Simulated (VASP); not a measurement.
# KNb2W2 (P4/mmm) in VASP: single point with PBE

Aim: the single point of KNb2W2 with PBE.

Program: VASP 6.6.1. These are calculated values, not measurements. Logs are shortened: lines on timing, memory, paths and dates and some standing lists are left out, and cuts for length are marked.

**1. The cell of the first run**

It takes space group P4/mmm (No. 123, tetragonal). The conventional cell has a = 4.214 Å, b = 4.214 Å, c = 6.699 Å, α = 90.00°, β = 90.00°, γ = 90.00°. Within 4.0 Å of K (site symmetry 4/mmm) lie 6 Nb at 2.98 to 3.35 Å and 8 W at 3.96 Å. Nb (site symmetry 4/mmm) has 4 K at 2.98 Å and 8 W at 3.96 Å within 4.0 Å. Within 2.8 Å of Nb (site symmetry 4/mmm) lie 4 W at 2.11 Å. Within 2.8 Å of W (site symmetry mmm) lie 2 Nb at 2.11 Å.

The cell was generated, and may not be a known phase.

**2. Single point, PBE**

INCAR

```
ALGO = All
EDIFF = 1E-6
ENCUT = 590
GGA = PE
GGA_COMPAT = False
ISEARCH = 1
ISIF = 2
ISMEAR = 0
KPAR = 4
LASPH = True
LCHARG = False
LREAL = False
LWAVE = False
NBANDS = 40
NELM = 300
PREC = Accurate
SIGMA = 0.1
```

KPOINTS

```
k-points
0
Gamma
  4 4 4
```

POSCAR

```
KNb2W2
1.0
    4.2143211300      0.0000000000      0.0000000000
    0.0000000000      4.2143211300      0.0000000000
    0.0000000000      0.0000000000      6.6993648700
K Nb W
1 2 2
Direct
    0.5000000000      0.5000000000      0.5000000000
    0.0000000000      0.0000000000      0.5000000000
    0.5000000000      0.5000000000      0.0000000000
    0.0000000000      0.5000000000      0.0000000000
    0.5000000000      0.0000000000      0.0000000000
```

Potentials or basis: VASP PAW PBE potentials, release 64 (K_sv, Nb_sv, W_sv).

Command:

```console
$ cat potpaw_PBE.64/K_sv/POTCAR potpaw_PBE.64/Nb_sv/POTCAR potpaw_PBE.64/W_sv/POTCAR > POTCAR
$ mpirun -np 4 vasp_std > vasp.out
```

OUTCAR:

```text
EDIFF = 1E-6
   ENCUT = 590
   GGA = PE
   ISIF = 2
   ISMEAR = 0
   LASPH = True
   LREAL = False
   NELM = 300
   PREC = Accurate

 ion  position               nearest neighbor table
   1  0.500  0.500  0.500-   2 2.98   2 2.98   2 2.98   2 2.98   3 3.35   3 3.35
   2  0.000  0.000  0.500-   1 2.98   1 2.98   1 2.98   1 2.98
   3  0.500  0.500  0.000-   4 2.11   5 2.11   5 2.11   4 2.11   1 3.35   1 3.35
   4  0.000  0.500  0.000-   3 2.11   3 2.11   5 2.98   5 2.98   5 2.98   5 2.98
   5  0.500  0.000  0.000-   3 2.11   3 2.11   4 2.98   4 2.98   4 2.98   4 2.98

  LATTYP: Found a simple tetragonal cell.
 ALAT       =     4.2143211300
 C/A-ratio  =     1.5896664405

  Lattice vectors:

 A1 = (   4.2143211300,   0.0000000000,   0.0000000000)
 A2 = (   0.0000000000,   4.2143211300,   0.0000000000)
 A3 = (   0.0000000000,   0.0000000000,   6.6993648700)

Analysis of symmetry for initial positions (statically):
=====================================================================
 Subroutine PRICEL returns:
 Original cell was already a primitive cell.

 Routine SETGRP: Setting up the symmetry group for a
 simple tetragonal supercell.

 Subroutine GETGRP returns: Found 16 space group operations
 (whereof 16 operations were pure point group operations)
 out of a pool of 16 trial point group operations.

The static configuration has the point symmetry D_4h.

Analysis of symmetry for dynamics (positions and initial velocities):
=====================================================================
 Subroutine PRICEL returns:
 Original cell was already a primitive cell.

 Routine SETGRP: Setting up the symmetry group for a
 simple tetragonal supercell.

 Subroutine GETGRP returns: Found 16 space group operations
 (whereof 16 operations were pure point group operations)
 out of a pool of 16 trial point group operations.

The dynamic configuration has the point symmetry D_4h.

 Subroutine INISYM returns: Found 16 space group operations
 (whereof 16 operations are pure point group operations),
 and found     1 'primitive' translations

----------------------------------------------------------------------------------------

                                     Primitive cell

  volume of cell :     118.9841

[... 86 lines left out ...]
   NELM   =    300;   NELMIN=  2; NELMDL= -5     # of ELM steps
   EDIFF  = 0.1E-05   stopping-criterion for ELM
   LREAL  =      F    real-space projection
   EDIFFG = 0.1E-04   stopping-criterion for IOM
   NSW    =      0    number of steps for IOM
   IBRION =     -1    ionic relax: 0-MD 1-quasi-New 2-CG
   NFREE  =      0    steps in history (QN), initial steepest desc. (CG)
   ISIF   =      2    stress and relaxation
   ISYM   =      2    0-nonsym 1-usesym 2-fastsym
   POTIM  = 0.5000    time-step for ionic-motion
   TEBEG  =    0.0;   TEEND  =   0.0 temperature during run
   PSTRESS=    0.0 pullay stress
   NELECT =      63.0000    total number of electrons
   NUPDOWN=      -1.0000    fix difference up-down
   EMIN   =  10.00;   EMAX   =-10.00  energy-range for DOS
   EFERMI =   0.00;   METHOD = LEGACY
   ISMEAR =     0;   SIGMA  =   0.10  broadening in eV -4-tet -1-fermi 0-gaus
   EFERMI_NEDOS =   21; number of points for ismear=-14 and -15
   IALGO  =     58    algorithm
   IMIX   =      4    mixing-type and parameters
     AMIX     =   0.40;   BMIX     =  1.00
     AMIX_MAG =   1.60;   BMIX_MAG =  1.00
  volume/ion in A,a.u.               =      23.80       160.59
  Fermi-wavevector in a.u.,A,eV,Ry     =   1.324419  2.502789 23.865783  1.754086
  Thomas-Fermi vector in A             =   2.453955
   LORBIT       =      0    0 simple, 1 ext, 2 COOP (PROOUT), +10 PAW based schemes
   GGA     = PE    functional components
   LHFCALC =     F    Hartree Fock is set to
   AEXX    =    0.0000 exact exchange contribution
   IVDW    =     0    specifies the selected vdW correction
   LEPSILON=     F    determine dielectric tensor
   LRPA    =     F    only Hartree local field effects (RPA)
 non-spin polarized calculation
 Gauss-broadening in eV      SIGMA  =   0.10
  energy-cutoff  :      590.00
  volume of cell :      118.98
 maximum number of plane-waves:      3903
 NGX is ok and might be reduce to    36

 number of electron      63.0000007 magnetization

 Free energy of the ion-electron system (eV)
  ---------------------------------------------------
  ext. energy  EPLUGINS =         0.00000000
  ---------------------------------------------------
  free energy    TOTEN  =       -28.74447298 eV

  energy without entropy =      -28.68991284  energy(sigma->0) =      -28.71719291

 E-fermi :   6.1131     XC(G=0): -10.5025

 val. band max:        6.1004433393   @ k =   0.5000   0.0000   0.5000
 cond. band min:       6.1480824473   @ k =   0.2500   0.0000   0.5000
 fundamental gap:      0.0476391080
 Fermi energy:         6.1130711578

 k-point     1 :       0.0000    0.0000    0.0000
  band No.  band energies     occupation
      1     -67.8567      2.00000
      2     -67.7830      2.00000
      3     -49.4249      2.00000
      4     -48.3838      2.00000
      5     -33.9622      2.00000
      6     -33.9622      2.00000
[... 763 lines left out ...]
     39       8.5835      0.00000
     40       8.6355      0.00000

------------------------ aborting loop because EDIFF is reached ----------------------------------------

  FORCE on cell =-STRESS in cart. coord.  units (eV):
  Direction    XX          YY          ZZ          XY          YZ          ZX
  --------------------------------------------------------------------------------------
  -------------------------------------------------------------------------------------
  Total       38.5324325     38.5324325    -11.9834687      0.0000000      0.0000000      0.0000000
  in kB      518.8575317    518.8575317   -161.3631067      0.0000000      0.0000000      0.0000000
  external PRESSURE =     292.1173189 kB  Pullay stress =       0.0000000 kB

 VOLUME and BASIS-vectors are now :
 -----------------------------------------------------------------------------
  energy-cutoff  :      590.00
  volume of cell :      118.98
      direct lattice vectors                 reciprocal lattice vectors
     4.214321130  0.000000000  0.000000000     0.237286142  0.000000000  0.000000000
     0.000000000  4.214321130  0.000000000     0.000000000  0.237286142  0.000000000
     0.000000000  0.000000000  6.699364870     0.000000000  0.000000000  0.149267881

 POSITION                                       TOTAL-FORCE (eV/Angst)
 -----------------------------------------------------------------------------------
      2.10716      2.10716      3.34968         0.000000      0.000000      0.000000
      0.00000      0.00000      3.34968         0.000000      0.000000      0.000000
      2.10716      2.10716      0.00000         0.000000      0.000000      0.000000
      0.00000      2.10716      0.00000         0.000000      0.000000      0.000000
      2.10716      0.00000      0.00000         0.000000      0.000000      0.000000
 -----------------------------------------------------------------------------------
    total drift:                                0.000000      0.000000     -0.000000

  FREE ENERGIE OF THE ION-ELECTRON SYSTEM (eV)
  ---------------------------------------------------
  free  energy   TOTEN  =       -28.7444729810 eV

  energy  without entropy=      -28.6899224498  energy(sigma->0) =      -28.71719772
```

It took 1.7 min on 4 MPI ranks of Intel Xeon Platinum 8488C (Sapphire Rapids), shared host; peak memory 0.38 GiB.

What came out:

```yaml
Free_energy: -28.7445 eV
Pressure: 29.2 GPa
Band_gap_on_the_k_mesh: zero (an odd number of electrons rules out a gap without spin polarisation)
```

Caveat: the k points lie up to 0.37 Å⁻¹ apart, too coarse for converged energies and pressures of a metal; spin-orbit coupling is left out, which moves the levels of the heavy elements.

The gap in the log of VASP goes by the Fermi energy; the results here count the filled bands.